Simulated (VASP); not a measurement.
Input of a VASP 6.6.1 run:

Contents of POSCAR:

```
BaZrO3
1.0
    4.2048565641      0.0000000000      0.0000000000
    0.0000000000      4.2048565641      0.0000000000
    0.0000000000      0.0000000000      4.2048565641
Ba Zr O
1 1 3
Direct
    0.0000000000      0.0000000000      0.0000000000
    0.5000000000      0.5000000000      0.5000000000
    0.5000000000      0.0000000000      0.5000000000
    0.5000000000      0.5000000000      0.0000000000
    0.0000000000      0.5000000000      0.5000000000
```

INCAR.step1

```
SYSTEM = BaZrO3
PREC     = Accurate       ! precision mode
ENCUT    = 660            ! plane-wave cutoff, eV
ISMEAR   = 0              ! smearing method
SIGMA    = 0.02           ! smearing width, eV
LREAL    = .False.        ! projectors in reciprocal space
LASPH    = .True.         ! aspherical terms in the spheres
NELM     = 120            ! most SCF steps
NBANDS   = 28             ! bands
GGA      = PE             ! functional
ALGO     = Normal         ! electronic algorithm
EDIFF    = 1E-5           ! SCF threshold, eV
LWAVE    = .True.         ! write WAVECAR
LCHARG   = .False.        ! write CHGCAR
GGA_COMPAT= .False.
```

The input INCAR.step2:

```
SYSTEM = BaZrO3
PREC     = Accurate       ! precision mode
ENCUT    = 660            ! plane-wave cutoff, eV
EDIFF    = 1E-6           ! SCF threshold, eV
ISMEAR   = 0              ! smearing method
SIGMA    = 0.02           ! smearing width, eV
LREAL    = .False.        ! projectors in reciprocal space
LASPH    = .True.         ! aspherical terms in the spheres
NELM     = 120            ! most SCF steps
ALGO     = Normal         ! electronic algorithm
ISIF     = 2              ! what is computed and relaxed
LWAVE    = .False.        ! write WAVECAR
LCHARG   = .True.         ! write CHGCAR
METAGGA  = R2SCAN         ! meta-GGA
LMIXTAU  = .True.       
LELF     = .True.         ! ELF
LVHAR    = .True.       
NBANDS   = 28             ! bands
ISTART   = 1            
GGA_COMPAT= .False.
```

KPOINTS

```
regular mesh
0
Gamma
  8 8 8
  0 0 0
```

Potentials or basis: VASP PAW PBE potentials, release 64 (Ba_sv, Zr_sv, O).

Run with:

```bash
$ cat potpaw_PBE.64/Ba_sv/POTCAR potpaw_PBE.64/Zr_sv/POTCAR potpaw_PBE.64/O/POTCAR > POTCAR
$ cp INCAR.step1 INCAR
$ mpirun -np 1 vasp_std > vasp.out
$ cp INCAR.step2 INCAR
$ mpirun -np 1 vasp_std > vasp.out
```

Question: What does it give for the band gap on the k mesh?

Answer: 3.68 eV (least direct gap 3.94 eV).

Question: What does it give for the pressure?

Answer: 0.8 GPa.

Caveat: the PAW data sets were made with another functional, which shifts forces and pressure a little; spin-orbit coupling is left out, which moves the levels of the heavy elements. A k mesh can miss the band edges.

Cost: the r2SCAN single point behind this (5 atoms in its input) needed 7.9 min of wall time on one MPI rank of virtual AMD Turin. The host was shared with other jobs, which can slow a run.
